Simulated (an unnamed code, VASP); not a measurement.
**Two plane-wave programs on Te2MoH**

```xyz
4
Lattice="3.5046 0.0000 0.0000 -1.7523 3.0351 0.0000 0.0000 0.0000 20.7332" Properties=species:S:1:pos:R:3 pbc="T T T"
Mo    0.0000    0.0000    5.8166
Te    0.0000    2.0234    7.6332
Te    0.0000    2.0234    4.0000
H     0.0000    3.0351   10.4332
```

Alike in both runs: task single point; functional PBE; dispersion D3(BJ); k mesh 9 × 9 × 1; occupations gaussian, width 0.05 eV; collinear spin.

```csv
,VASP,unnamed code
version,VASP 6.6.1,unnamed code
potentials or method,"VASP PAW PBE potentials, release 64 (Mo_sv, Te, H), cutoff 400 eV","scalar-relativistic, plane waves, PAW"
valence electrons in the cell,27,47
```

The unnamed code gave:

| Property | Result |
| --- | --- |
| gap on the k mesh at the Fermi level (eV) | 1.13 |
| least direct gap on the mesh (eV) | 1.17 |
| rms of the force components (eV/Å) | 0.031 |
| net moment per atom (μB) | 0.25 |
| size of the moment on the site where the two differ most (μB) | 0.82 |

Which values does VASP return?

gap on the k mesh at the Fermi level (eV): 1.14; least direct gap on the mesh (eV): 1.17; rms of the force components (eV/Å): 0.034; net moment per atom (μB): 0.25; size of the moment on the site where the two differ most (μB): 0.36.

Site moments also hang on the region over which each program counts them. Atom by atom the forces differ by 0.006 eV/Å (rms over components). VASP's potentials hold 27 valence electrons a cell and the unnamed code's 47, so a difference there can come from the potentials and not from the codes. The unnamed code's warnings: stability check not made.

Neither program's run includes spin-orbit coupling.

Run times:

|  | VASP | unnamed code |
| --- | --- | --- |
| wall time | not given | 32 s |
| run on | 1 core | 1 thread |
| processor | Intel Xeon 8259CL | Arm Neoverse V2 |
| launch command | `mpirun -np 1 vasp_std > vasp.out` | `dft run input.yaml --threads 1 --pin off --max-ram 3072MiB --backend cpu --events-out ev --progress --plain --runs-dir out` |

Each time is that of a single run on a shared host, so it is rough. A time includes anything else that the run computed. The unnamed code was a development build.
